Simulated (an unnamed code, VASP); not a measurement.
## Mg7MnS8: VASP beside the unnamed code

```
Mn Mg S
1.0
     0.00000    5.20330    5.20330
     5.20330    0.00000    5.20330
     5.20330    5.20330    0.00000
Mn Mg S
1 7 8
Direct
  0.00000 0.00000 0.00000
  0.00000 0.00000 0.50000
  0.00000 0.50000 0.00000
  0.00000 0.50000 0.50000
  0.50000 0.00000 0.00000
  0.50000 0.00000 0.50000
  0.50000 0.50000 0.00000
  0.50000 0.50000 0.50000
  0.25000 0.25000 0.25000
  0.25000 0.25000 0.75000
  0.25000 0.75000 0.25000
  0.25000 0.75000 0.75000
  0.75000 0.25000 0.25000
  0.75000 0.25000 0.75000
  0.75000 0.75000 0.25000
  0.75000 0.75000 0.75000
```

Alike in both runs: task single point; functional PBEsol; k mesh 3 × 3 × 3; occupations gaussian, width 0.05 eV; collinear spin.

```csv
,VASP,unnamed code
version,VASP 6.6.1,unnamed code
potentials or method,"VASP PAW PBE potentials, release 64 (Mn_pv, Mg, S)","scalar-relativistic, plane waves, PAW"
plane-wave cutoff (eV),520,420
valence electrons in the cell,75,133
```

|  | VASP | unnamed code | unnamed code less VASP |
| --- | --- | --- | --- |
| gap on the k mesh at the Fermi level (eV) | 1.32 | 1.32 | +0.003 |
| least direct gap on the mesh (eV) | 1.32 | 1.32 | +0.003 |
| pressure (GPa) | -1.6 | -1.4 | +0.19 |
| net moment per atom (μB) | 0.31 | 0.31 | 0.000 |
| size of the moment on the site where the two differ most (μB) | 4.31 | 4.26 | -0.048 |

VASP's potentials were made for PBE, not for PBEsol. Site moments also hang on the region over which each program counts them. With one functional, cell and mesh, what is left measures potentials, basis and numerics. VASP's potentials hold 75 valence electrons a cell and the unnamed code's 133, so a difference there can come from the potentials and not from the codes.

How long it took:

- unnamed code: 6.8 s of wall time on 4 threads of an Arm Neoverse V1, started by `dft run input.yaml --threads 4 --pin off --max-ram 8192MiB --backend cpu --events-out ev --progress --plain --runs-dir out`.

Each time is that of a single run on a host shared with other jobs, which can slow it. A run may also have computed things that aren't shown. The unnamed code was a development build. These times show the scale of the cost.
